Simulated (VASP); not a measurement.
# Ti (Pm-3m) in VASP: a series of runs, part 2 of 2

VASP 6.6.1. Earlier steps stand in the parts before.

**3. Electric field gradients, PBE**

Input file INCAR:

```
SYSTEM = Ti
PREC = Accurate
ENCUT = 520
EDIFF = 1E-8
ISMEAR = -1
SIGMA = 0.05
LREAL = .FALSE.
LASPH = .TRUE.
NELM = 100
ALGO = Normal
ISIF = 2
LWAVE = .FALSE.
LCHARG = .FALSE.
GGA = PE
LEFG = .TRUE.
NBANDS = 12
```

Input file KPOINTS:

```
Automatic mesh
0
G
  15 15 15
  0 0 0
```

Input file POSCAR:

```
Ti
1.0
    2.6404604533      0.0000000000      0.0000000000
    0.0000000000      2.6404604533      0.0000000000
    0.0000000000      0.0000000000      2.6404604533
Ti
1
Direct
    0.0000000000      0.0000000000      0.0000000000
```

Potentials or basis: VASP PAW PBE potentials, release 64 (Ti_sv).

On the command line:

```bash
$ cat potpaw_PBE.64/Ti_sv/POTCAR > POTCAR
$ mpirun -np 1 vasp_std > vasp.out
```

OUTCAR:

```text
SYSTEM = Ti
   PREC = Accurate
   ENCUT = 520
   EDIFF = 1E-8
   ISMEAR = -1
   LREAL = .FALSE.
   LASPH = .TRUE.
   NELM = 100
   ISIF = 2
   GGA = PE

 ion  position               nearest neighbor table
   1  0.000  0.000  0.000-

  LATTYP: Found a simple cubic cell.
 ALAT       =     2.6404604533

  Lattice vectors:

 A1 = (   2.6404604533,   0.0000000000,   0.0000000000)
 A2 = (   0.0000000000,   2.6404604533,   0.0000000000)
 A3 = (   0.0000000000,   0.0000000000,   2.6404604533)

Analysis of symmetry for initial positions (statically):
=====================================================================
 Subroutine PRICEL returns:
 Original cell was already a primitive cell.

 Routine SETGRP: Setting up the symmetry group for a
 simple cubic supercell.

 Subroutine GETGRP returns: Found 48 space group operations
 (whereof 48 operations were pure point group operations)
 out of a pool of 48 trial point group operations.

The static configuration has the point symmetry O_h .

Analysis of symmetry for dynamics (positions and initial velocities):
=====================================================================
 Subroutine PRICEL returns:
 Original cell was already a primitive cell.

 Routine SETGRP: Setting up the symmetry group for a
 simple cubic supercell.

 Subroutine GETGRP returns: Found 48 space group operations
 (whereof 48 operations were pure point group operations)
 out of a pool of 48 trial point group operations.

The dynamic configuration has the point symmetry O_h .

 Subroutine INISYM returns: Found 48 space group operations
 (whereof 48 operations are pure point group operations),
 and found     1 'primitive' translations

----------------------------------------------------------------------------------------

                                     Primitive cell

  volume of cell :      18.4094

  direct lattice vectors                    reciprocal lattice vectors
     2.640460453  0.000000000  0.000000000     0.378721824  0.000000000  0.000000000
     0.000000000  2.640460453  0.000000000     0.000000000  0.378721824  0.000000000
     0.000000000  0.000000000  2.640460453     0.000000000  0.000000000  0.378721824

  length of vectors
     2.640460453  2.640460453  2.640460453     0.378721824  0.378721824  0.378721824

  position of ions in fractional coordinates (direct lattice)
     0.000000000  0.000000000  0.000000000

  ion indices of the primitive-cell ions
   primitive index   ion index
                 1           1

----------------------------------------------------------------------------------------

 KPOINTS: Automatic mesh

Automatic generation of k-mesh.
 Grid dimensions read from file:
 generate k-points for:   15   15   15

 Generating k-lattice:

  Cartesian coordinates                     Fractional coordinates (reciprocal lattice)
     0.025248122  0.000000000  0.000000000     0.066666667  0.000000000  0.000000000
[... 71 lines left out ...]
   NUPDOWN=      -1.0000    fix difference up-down
   EMIN   =  10.00;   EMAX   =-10.00  energy-range for DOS
   EFERMI =   0.00;   METHOD = LEGACY
   ISMEAR =    -1;   SIGMA  =   0.05  broadening in eV -4-tet -1-fermi 0-gaus
   EFERMI_NEDOS =   21; number of points for ismear=-14 and -15
   IALGO  =     38    algorithm
   IMIX   =      4    mixing-type and parameters
     AMIX     =   0.40;   BMIX     =  1.00
     AMIX_MAG =   1.60;   BMIX_MAG =  1.00
  volume/ion in A,a.u.               =      18.41       124.23
  Fermi-wavevector in a.u.,A,eV,Ry     =   1.419457  2.682385 27.413810  2.014858
  Thomas-Fermi vector in A             =   2.540476
   LORBIT       =      0    0 simple, 1 ext, 2 COOP (PROOUT), +10 PAW based schemes
   GGA     = PE    functional components
   LHFCALC =     F    Hartree Fock is set to
   AEXX    =    0.0000 exact exchange contribution
   IVDW    =     0    specifies the selected vdW correction
   LEPSILON=     F    determine dielectric tensor
   LRPA    =     F    only Hartree local field effects (RPA)
 non-spin polarized calculation
  energy-cutoff  :      520.00
  volume of cell :       18.41
 maximum number of plane-waves:       509
 NGX is ok and might be reduce to    20
   NGX =  9   NGY =  9   NGZ =  9

 number of electron      11.9999993 magnetization

 Free energy of the ion-electron system (eV)
  ---------------------------------------------------
  ext. energy  EPLUGINS =         0.00000000
  ---------------------------------------------------
  free energy    TOTEN  =        -7.00787459 eV

  energy without entropy =       -6.98694050  energy(sigma->0) =       -6.99740755

 E-fermi :   7.5160     XC(G=0): -11.1195

 val. band max:        7.5139562507   @ k =   0.3333   0.0000   0.0000
 cond. band min:       7.5183380380   @ k =   0.3333   0.0667   0.0000
 fundamental gap:      0.0043817873
 Fermi energy:         7.5159505604

 k-point     1 :       0.0000    0.0000    0.0000
  band No.  band energies     occupation
      1     -49.0356      2.00000
      2     -24.8243      2.00000
      3     -24.8243      2.00000
      4     -24.8243      2.00000
      5       1.8245      2.00000
      6       6.2529      2.00000
      7       6.2529      2.00000
      8      11.4367      0.00000
      9      11.4367      0.00000
     10      11.4367      0.00000
     11      23.2093      0.00000
     12      23.2093      0.00000
[... 331 lines left out ...]
 k-point    24 :       0.3333    0.2000    0.0000
  band No.  band energies     occupation
      1     -48.9019      2.00000
      2     -25.4361      2.00000
      3     -25.0579      2.00000
      4     -24.7418      2.00000
      5       4.8881      2.00000
      6       7.0130      1.99991
      7       7.9879      0.00016
      8       9.8185      0.00000
      9      10.1083      0.00000
     10      10.9357      0.00000
     11      16.5318      0.00000
     12      21.3954      0.00000

 [... further k-points ...]

------------------------ aborting loop because EDIFF is reached ----------------------------------------

  FORCE on cell =-STRESS in cart. coord.  units (eV):
  Direction    XX          YY          ZZ          XY          YZ          ZX
  --------------------------------------------------------------------------------------
  -------------------------------------------------------------------------------------
  Total       -0.0116083     -0.0116083     -0.0116083     -0.0000000      0.0000000     -0.0000000
  in kB       -1.0102782     -1.0102782     -1.0102782     -0.0000000      0.0000000     -0.0000000
  external PRESSURE =      -1.0102782 kB  Pullay stress =       0.0000000 kB

 VOLUME and BASIS-vectors are now :
 -----------------------------------------------------------------------------
  energy-cutoff  :      520.00
  volume of cell :       18.41
      direct lattice vectors                 reciprocal lattice vectors
     2.640460453  0.000000000  0.000000000     0.378721824  0.000000000  0.000000000
     0.000000000  2.640460453  0.000000000     0.000000000  0.378721824  0.000000000
     0.000000000  0.000000000  2.640460453     0.000000000  0.000000000  0.378721824

 POSITION                                       TOTAL-FORCE (eV/Angst)
 -----------------------------------------------------------------------------------
      0.00000      0.00000      0.00000         0.000000      0.000000      0.000000
 -----------------------------------------------------------------------------------
    total drift:                               -0.000000      0.000000      0.000000

  FREE ENERGIE OF THE ION-ELECTRON SYSTEM (eV)
  ---------------------------------------------------
  free  energy   TOTEN  =        -7.0078745924 eV

  energy  without entropy=       -6.9869405033  energy(sigma->0) =       -6.99740755

 Electric field gradients (V/A^2)
---------------------------------------------------------------------
 ion       V_xx      V_yy      V_zz      V_xy      V_xz      V_yz
---------------------------------------------------------------------
   1      -0.000    -0.000     0.000    -0.000     0.000    -0.000
---------------------------------------------------------------------

 Electric field gradients after diagonalization (V/A^2)
 (convention: |V_zz| > |V_xx| > |V_yy|)
----------------------------------------------------------------------
 ion       V_xx      V_yy      V_zz     asymmetry (V_yy - V_xx)/ V_zz
----------------------------------------------------------------------
   1       0.000    -0.000    -0.000       0.913
----------------------------------------------------------------------

           NMR quadrupolar parameters

 Cq : quadrupolar parameter    Cq=e*Q*V_zz/h
 eta: asymmetry parameters     (V_yy - V_xx)/ V_zz
 Q  : nuclear electric quadrupole moment in mb (millibarn)
----------------------------------------------------------------------
 ion       Cq(MHz)       eta       Q (mb)
----------------------------------------------------------------------
   1      -0.000       0.913       1.000
----------------------------------------------------------------------
```

OSZICAR:

```text
N       E                     dE             d eps       ncg     rms          rms(c)
DAV:   1     0.904155703548E+02    0.90416E+02   -0.66599E+03  2880   0.119E+03
DAV:   2    -0.293494024566E+01   -0.93351E+02   -0.90541E+02  2940   0.298E+02
DAV:   3    -0.758113982082E+01   -0.46462E+01   -0.45258E+01  4048   0.671E+01
DAV:   4    -0.767309661183E+01   -0.91957E-01   -0.91695E-01  3316   0.849E+00
DAV:   5    -0.767499753027E+01   -0.19009E-02   -0.19004E-02  3572   0.107E+00    0.750E+00
DAV:   6    -0.698704956451E+01    0.68795E+00   -0.17617E+00  3088   0.177E+01    0.213E+00
DAV:   7    -0.699379725829E+01   -0.67477E-02   -0.54604E-02  3536   0.230E+00    0.126E+00
DAV:   8    -0.700775325694E+01   -0.13956E-01   -0.35308E-02  3144   0.201E+00    0.823E-02
DAV:   9    -0.700790950320E+01   -0.15625E-03   -0.24930E-03  3576   0.467E-01    0.845E-02
DAV:  10    -0.700790115348E+01    0.83497E-05   -0.20022E-04  3020   0.143E-01    0.221E-02
DAV:  11    -0.700787390402E+01    0.27249E-04   -0.15769E-05  3608   0.559E-02    0.970E-03
DAV:  12    -0.700787461032E+01   -0.70631E-06   -0.27271E-06  3276   0.165E-02    0.225E-03
DAV:  13    -0.700787467590E+01   -0.65576E-07   -0.60538E-08  3264   0.302E-03    0.134E-03
DAV:  14    -0.700787459654E+01    0.79360E-07   -0.25197E-08  3100   0.160E-03    0.588E-05
DAV:  15    -0.700787459241E+01    0.41307E-08   -0.73935E-10  1616   0.248E-04
   1 F= -.70078746E+01 E0= -.69974075E+01  d E =-.209341E-01
```

stdout:

```text
POSCAR found type information on POSCAR Ti
 POSCAR found :  1 types and       1 ions
 scaLAPACK will be used
 LDA part: xc-table for (Slater+PW92), standard interpolation
 POSCAR, INCAR and KPOINTS ok, starting setup
 FFT: planning ... GRIDC
 FFT: planning ... GRID_SOFT
 FFT: planning ... GRID
 WAVECAR not read
 entering main loop
ion   1
```

It took 30 s on 1 thread of Intel Xeon 8259CL, shared host; peak memory 0.14 GiB.

Results:

```yaml
Free_energy: -7.0079 eV
Pressure: -0.1 GPa
Band_gap_on_the_k_mesh: zero (bands 6 and 7 overlap by 1.92 eV)
Largest_electric_field_gradient_by_atom: zero within the noise of the run
```
